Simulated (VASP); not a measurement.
Here is a VASP 6.6.1 calculation.

INCAR

```
SYSTEM = C
  PREC = Accurate
  ENCUT = 520
  EDIFF = 1E-6
  ISMEAR = 0
  SIGMA = 0.03
  LREAL = .FALSE.
  LASPH = .TRUE.
  NELM = 120
  ALGO = Normal
  ISIF = 2
  LWAVE = .FALSE.
  LCHARG = .TRUE.
  LDIPOL = .TRUE.
  IDIPOL = 3
  DIPOL = 0.5 0.5 0.294
  GGA = PS
  IVDW = 12
  LELF = .TRUE.
  LVHAR = .TRUE.
  LVACPOTAV = .TRUE.
  NBANDS = 11
  GGA_COMPAT = .FALSE.
  NELMDL = -8
```

KPOINTS

```
regular mesh
0
G
  18 18 1
  0 0 0
```

File POSCAR:

```
C
1.0
    2.4585560057      0.0000000000      0.0000000000
   -1.2292780028      2.1291719575      0.0000000000
    0.0000000000      0.0000000000     23.8000000000
C
2
Direct
    0.3333333333      0.6666666667      0.2941176471
    0.6666666667      0.3333333333      0.2941176471
```

Potentials or basis: VASP PAW PBE potentials, release 64 (C).

The run is started by

```bash
$ cat potpaw_PBE.64/C/POTCAR > POTCAR
$ mpirun -np 1 vasp_std > vasp.out
```

(1) Estimate the dispersion energy per atom.

(2) Predict the band gap on the k mesh.

Answers

(1) -0.049 eV.

(2) zero (filled and empty bands touch).

The PBEsol+D3(BJ) single point behind this (2 atoms in its input) took 82 s (wall time) on one MPI rank of Intel Xeon 8481C. The host was shared, so the time is rough.
